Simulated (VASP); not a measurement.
# Ta (Fmmm) in VASP: a series of runs, part 2 of 2

VASP 6.6.1. Earlier steps stand in the parts before.

## (3) Single point, PBEsol (strain +0.0375 x Voigt [0, 0, 0, 0, 0, 1])

INCAR reads:

```
PREC = Accurate ; ENCUT = 520
EDIFF = 1E-7 ; ISMEAR = 0
SIGMA = 0.15 ; LREAL = False
LASPH = True ; NELM = 60
ALGO = Fast ; ISIF = 2
LWAVE = False ; LCHARG = False
GGA = PS ; NBANDS = 12
```

KPOINTS reads:

```
Automatic mesh
0
Gamma
  20 20 20
```

POSCAR reads:

```
Ta
1.0
   -1.6203185000      1.6203185000      1.6512800000
    1.6203185000     -1.6203185000      1.6512800000
    1.6822415000      1.6822415000     -1.6512800000
Ta
1
Direct
    0.0000000000      0.0000000000      0.0000000000
```

Potentials or basis: VASP PAW PBE potentials, release 64 (Ta_pv).

Command:

```bash
$ cat potpaw_PBE.64/Ta_pv/POTCAR > POTCAR
$ mpirun -np 1 vasp_std > vasp.out
```

OUTCAR:

```text
PREC = Accurate
   ENCUT = 520
   EDIFF = 1E-7
   ISMEAR = 0
   LREAL = False
   LASPH = True
   NELM = 60
   ISIF = 2
   GGA = PS

 ion  position               nearest neighbor table
   1  0.000  0.000  0.000-

  LATTYP: Found a face centered orthorhombic cell.
 ALAT       =     3.3025600000
 B/A-ratio  =     1.3876970581
 C/A-ratio  =     1.4407300667

  Lattice vectors:

 A1 = (   3.3025600000,   0.0619230000,   0.0000000000)
 A2 = (   1.6822415000,   1.6822415000,   1.6512800000)
 A3 = (   1.6203185000,  -1.6203185000,   1.6512800000)

Analysis of symmetry for initial positions (statically):
=====================================================================
 Subroutine PRICEL returns:
 Original cell was already a primitive cell.

 Routine SETGRP: Setting up the symmetry group for a
 face centered orthorhombic supercell.

 Subroutine GETGRP returns: Found  8 space group operations
 (whereof  8 operations were pure point group operations)
 out of a pool of  8 trial point group operations.

The static configuration has the point symmetry D_2h.

[... 168 lines left out ...]
  band No.  band energies     occupation
      1     -27.7562      2.00000
      2     -27.6956      2.00000
      3     -27.6428      2.00000
      4      -2.6050      2.00000
      5       5.7408      0.00006
      6       5.9993      0.00000
      7       6.3483      0.00000
      8       9.3227      0.00000
      9       9.3735      0.00000
     10      20.0195      0.00000
     11      20.3763      0.00000
     12      20.7268      0.00000
[... 331 lines left out ...]
 k-point    24 :      -0.3500    0.0500    0.0000
  band No.  band energies     occupation
      1     -28.5939      2.00000
      2     -27.9867      2.00000
      3     -27.7091      2.00000
      4       0.6311      2.00000
      5       4.2923      2.00000
      6       5.1668      1.83579
      7       8.9153      0.00000
      8       9.8038      0.00000
      9      10.4254      0.00000
     10      19.2038      0.00000
     11      19.9038      0.00000
     12      20.2751      0.00000

 [... further k-points ...]

------------------------ aborting loop because EDIFF is reached ----------------------------------------

  FORCE on cell =-STRESS in cart. coord.  units (eV):
  Direction    XX          YY          ZZ          XY          YZ          ZX
  --------------------------------------------------------------------------------------
  -------------------------------------------------------------------------------------
  Total       -0.3982274     -0.3982274     -0.3717809     -0.3154056      0.0000000      0.0000000
  in kB      -35.4382527    -35.4382527    -33.0847729    -28.0679362      0.0000000      0.0000000
  external PRESSURE =     -34.6537594 kB  Pullay stress =       0.0000000 kB

 VOLUME and BASIS-vectors are now :
 -----------------------------------------------------------------------------
  energy-cutoff  :      520.00
  volume of cell :       18.00
      direct lattice vectors                 reciprocal lattice vectors
    -1.620318500  1.620318500  1.651280000    -0.005679411  0.302901896  0.302795407
     1.620318500 -1.620318500  1.651280000     0.302901896 -0.005679411  0.302795407
     1.682241500  1.682241500 -1.651280000     0.297222486  0.297222486  0.000000000

 POSITION                                       TOTAL-FORCE (eV/Angst)
 -----------------------------------------------------------------------------------
      0.00000      0.00000      0.00000         0.000000      0.000000     -0.000000
 -----------------------------------------------------------------------------------
    total drift:                                0.000000      0.000000      0.000000

  FREE ENERGIE OF THE ION-ELECTRON SYSTEM (eV)
  ---------------------------------------------------
  free  energy   TOTEN  =       -12.5492247590 eV

  energy  without entropy=      -12.5343789598  energy(sigma->0) =      -12.54180186
```

OSZICAR:

```text
N       E                     dE             d eps       ncg     rms          rms(c)
DAV:   1     0.608646485920E+02    0.60865E+02   -0.61084E+03 28048   0.876E+02
DAV:   2    -0.120281792566E+02   -0.72893E+02   -0.71086E+02 31268   0.246E+02
DAV:   3    -0.130572239891E+02   -0.10290E+01   -0.10157E+01 33412   0.275E+01
DAV:   4    -0.130599681354E+02   -0.27441E-02   -0.27439E-02 31116   0.155E+00
DAV:   5    -0.130599766737E+02   -0.85383E-05   -0.85378E-05 33412   0.842E-02    0.138E+01
RMM:   6    -0.126678172584E+02    0.39216E+00   -0.26708E-01 30205   0.420E+00    0.669E+00
RMM:   7    -0.125500432923E+02    0.11777E+00   -0.27126E-01 31746   0.411E+00    0.334E-01
RMM:   8    -0.125491677902E+02    0.87550E-03   -0.10845E-02 33677   0.975E-01    0.291E-01
RMM:   9    -0.125492475843E+02   -0.79794E-04   -0.14340E-03 35154   0.340E-01    0.631E-02
RMM:  10    -0.125492220066E+02    0.25578E-04   -0.21575E-04 34917   0.131E-01    0.956E-03
RMM:  11    -0.125492237842E+02   -0.17777E-05   -0.40933E-05 37077   0.504E-02    0.590E-03
RMM:  12    -0.125492244803E+02   -0.69610E-06   -0.63457E-06 37329   0.180E-02    0.227E-03
RMM:  13    -0.125492246797E+02   -0.19934E-06   -0.19621E-06 35985   0.103E-02    0.400E-03
RMM:  14    -0.125492247841E+02   -0.10441E-06   -0.39297E-07 28346   0.499E-03    0.140E-03
RMM:  15    -0.125492247590E+02    0.25095E-07   -0.13528E-07 23552   0.271E-03
   1 F= -.12549225E+02 E0= -.12541802E+02  d E =-.148458E-01
```

stdout:

```text
POSCAR found type information on POSCAR Ta
 POSCAR found :  1 types and       1 ions
 scaLAPACK will be used
 -----------------------------------------------------------------------------
|                                                                             |
|                                                                             |
|     You enforced a specific xc type in the INCAR file but a different       |
|     I HOPE YOU KNOW WHAT YOU ARE DOING!                                     |
|                                                                             |
 -----------------------------------------------------------------------------

 LDA part: xc-table for (Slater+PW92), standard interpolation
 POSCAR, INCAR and KPOINTS ok, starting setup
 FFT: planning ... GRIDC
 FFT: planning ... GRID_SOFT
 FFT: planning ... GRID
 WAVECAR not read
 entering main loop
WARNING in EDDRMM: call to ZHEGV failed, returncode =   8  4     12
WARNING in EDDRMM: call to ZHEGV failed, returncode =   8  4     11
WARNING in EDDRMM: call to ZHEGV failed, returncode =   8  4     11
WARNING in EDDRMM: call to ZHEGV failed, returncode =   6  3     12
WARNING in EDDRMM: call to ZHEGV failed, returncode =   8  4     12
WARNING in EDDRMM: call to ZHEGV failed, returncode =   8  4     11
WARNING in EDDRMM: call to ZHEGV failed, returncode =   8  4     11
WARNING in EDDRMM: call to ZHEGV failed, returncode =   8  4     12
WARNING in EDDRMM: call to ZHEGV failed, returncode =   6  3     11
WARNING in EDDRMM: call to ZHEGV failed, returncode =   8  4     12
WARNING in EDDRMM: call to ZHEGV failed, returncode =   6  3     12
WARNING in EDDRMM: call to ZHEGV failed, returncode =   8  4     11
WARNING in EDDRMM: call to ZHEGV failed, returncode =   8  4     12
```

Run time: 83 s. Hardware: 1 thread of Intel Xeon 6975P-C (Granite Rapids), shared host; peak memory 0.34 GiB.

What came out:

| Quantity | Value |
| --- | --- |
| Free energy | -12.5492 eV |
| Pressure | -3.5 GPa |
| Band gap on the k mesh | zero (an odd number of electrons rules out a gap without spin polarisation) |

Caveat: the cell differs from its parent crystal (strain +0.0375 x Voigt [0, 0, 0, 0, 0, 1]); the cell stands under tension; the PAW data sets were made with another functional, which shifts forces and pressure a little; spin-orbit coupling is left out, which moves the levels of the heavy elements.

## (4) Single point, PBEsol (strain +0.0125 x Voigt [0, 0, 0, 0, 0, 1])

INCAR reads:

```
SYSTEM = Ta
  ALGO = Fast
  EDIFF = 1E-6
  ENCUT = 520
  GGA = PS
  ISIF = 2
  ISMEAR = 0
  LASPH = .TRUE.
  LCHARG = .TRUE.
  LELF = .TRUE.
  LREAL = .FALSE.
  LVHAR = .TRUE.
  LWAVE = .FALSE.
  NBANDS = 12
  NELM = 80
  PREC = Accurate
  SIGMA = 0.15
```

KPOINTS reads:

```
k-points
0
G
  20 20 20
  0 0 0
```

POSCAR reads:

```
Ta
1.0
   -1.6409595000      1.6409595000      1.6512800000
    1.6409595000     -1.6409595000      1.6512800000
    1.6616005000      1.6616005000     -1.6512800000
Ta
1
Direct
    0.0000000000      0.0000000000      0.0000000000
```

Command:

```bash
$ cat potpaw_PBE.64/Ta_pv/POTCAR > POTCAR
$ mpirun -np 1 vasp_std > vasp.out
```

Run time: 69 s. Hardware: 1 thread of Intel Xeon 6975P-C (Granite Rapids), shared host; peak memory 0.34 GiB.

Results (log left out):

| Item | Value |
| --- | --- |
| Free energy | -12.5544 eV |
| Pressure | -3.6 GPa |
| Band gap on the k mesh | zero (an odd number of electrons rules out a gap without spin polarisation) |

Stress tensor (GPa, compression positive):
```
-3.63 -0.96  0.00
-0.96 -3.63  0.00
 0.00  0.00 -3.59
```

Levels at points of the mesh, in eV from the Fermi level:
```csv
k point,band 3,band 4,band 5,band 6,band 7,band 8,band 9,band 10
"(0.00, 0.00, 0.00)",-33.00,-7.92,0.63,0.73,0.83,4.00,4.01,14.94
"(0.50, 0.00, 0.00)",-33.02,-4.38,-1.54,1.62,3.88,4.91,7.82,11.72
"(0.50, 0.50, 0.00)",-33.04,-4.36,-1.52,1.72,3.80,4.81,7.90,11.88
"(0.00, 0.00, 0.50)",-33.01,-4.39,-1.57,1.53,3.97,5.01,7.74,11.56
"(0.50, 0.50, 0.50)",-33.82,-3.80,-3.80,6.72,6.85,6.99,8.61,8.67
```

Caveat: the cell differs from its parent crystal (strain +0.0125 x Voigt [0, 0, 0, 0, 0, 1]); the cell stands under tension; the PAW data sets were made with another functional, which shifts forces and pressure a little; spin-orbit coupling is left out, which moves the levels of the heavy elements.

## (5) Summary

| cell | further INCAR settings | gap on the mesh (eV) | pressure (GPa) |
| --- | --- | --- | --- |
| a = 2.801, b = 2.801, c = 2.920 Å, angles 109.5, 109.5, 107.7°, 1 atom | ALGO = Fast; EDIFF = 1e-06; NBANDS = 12 | none | -3.2 |
| a = 2.824, b = 2.824, c = 2.896 Å, angles 109.5, 109.5, 108.4°, 1 atom | ALGO = Fast; EDIFF = 1e-07; NBANDS = 12 | none | -3.5 |
| a = 2.848, b = 2.848, c = 2.872 Å, angles 109.5, 109.5, 109.1°, 1 atom | ALGO = Fast; EDIFF = 1e-06; NBANDS = 12 | none | -3.6 |

Alike in all rows: task single point; level PBEsol; potentials or basis VASP PAW PBE potentials, release 64 (Ta_pv); no spin polarisation; k mesh 20 × 20 × 20; cutoff (eV) 520; smearing gaussian 0.15 eV.

Caveats: the cell stands under tension; the PAW data sets were made with another functional, which shifts forces and pressure a little; spin-orbit coupling is left out, which moves the levels of the heavy elements.

Absolute energies hang on the potentials; compare differences alone.
